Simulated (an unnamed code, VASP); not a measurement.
## Os: VASP beside the unnamed code

Contents of INCAR:

```
SYSTEM = Os
ALGO = Normal ; EDIFF = 1E-6
EDIFFG = -0.01 ; ENCUT = 600
GGA = RE ; IBRION = 2
ISIF = 3 ; ISMEAR = -1
LASPH = .TRUE. ; LCHARG = .FALSE.
LREAL = .FALSE. ; LWAVE = .FALSE.
NELM = 100 ; NSW = 80
PREC = Accurate ; SIGMA = 0.1
```

File KPOINTS:

```
k-points
0
G
  13 13 7
  0 0 0
```

File POSCAR:

```
Os
1.0
    2.7351988376      0.0000000000      0.0000000000
   -1.3675994188      2.3687516778      0.0000000000
    0.0000000000      0.0000000000      4.3190000000
Os
2
Direct
    0.3333333333      0.6666666667      0.2500000000
    0.6666666667      0.3333333333      0.7500000000
```

Input for the unnamed code:

```yaml
crystal:
  lattice:
    - [2.7351988376, 0.0, 0.0]
    - [-1.3675994188, 2.3687516778, 0.0]
    - [0.0, 0.0, 4.319]
  atoms:
    - { symbol: Os, position: [0.3333333333, 0.6666666667, 0.25] }
    - { symbol: Os, position: [0.6666666667, 0.3333333333, 0.75] }
hamiltonian:
  xc: revpbe
  pseudopotentials:
    kind: paw
    paw:
      Os: "pseudopotentials/Os.paw"
basis:
  ecutwfc: 420
  fft_grid_basis: typed
kpoints:
  mp_grid: { grid: [13, 13, 7], shift: [0, 0, 0] }
magnetization:
  spin_polarized: false
scf:
  occupations: { method: fermi_dirac, width: 0.1 }
relax:
  max_steps: 60
  f_tol: 0.01
  cell: {}
```

Alike in both runs: task relaxation of cell and atoms; functional revPBE; k mesh 13 × 13 × 7; occupations fermi-dirac, width 0.1 eV; no spin polarisation.

|  | VASP | unnamed code |
| --- | --- | --- |
| version | VASP 6.6.1 | unnamed code |
| potentials or method | VASP PAW PBE potentials, release 64 (Os) | plane waves (420 eV) with PAW, scalar-relativistic |
| plane-wave cutoff (eV) | 600 | 420 |
| valence electrons in the cell | 16 | 32 |

VASP gave:

* relaxed volume (Å³/atom): 14.38
* relaxed length of the cell vector where the two differ most in proportion (Å): 4.351

Problem. What did the unnamed code give for the same quantities?

Solution. Relaxed volume (Å³/atom): 14.39; relaxed length of the cell vector where the two differ most in proportion (Å): 4.353.

VASP's potentials were made for PBE, not for revPBE. VASP's potentials hold 16 valence electrons a cell and the unnamed code's 32, so a difference there can come from the potentials and not from the codes.

Spin-orbit coupling is off throughout.
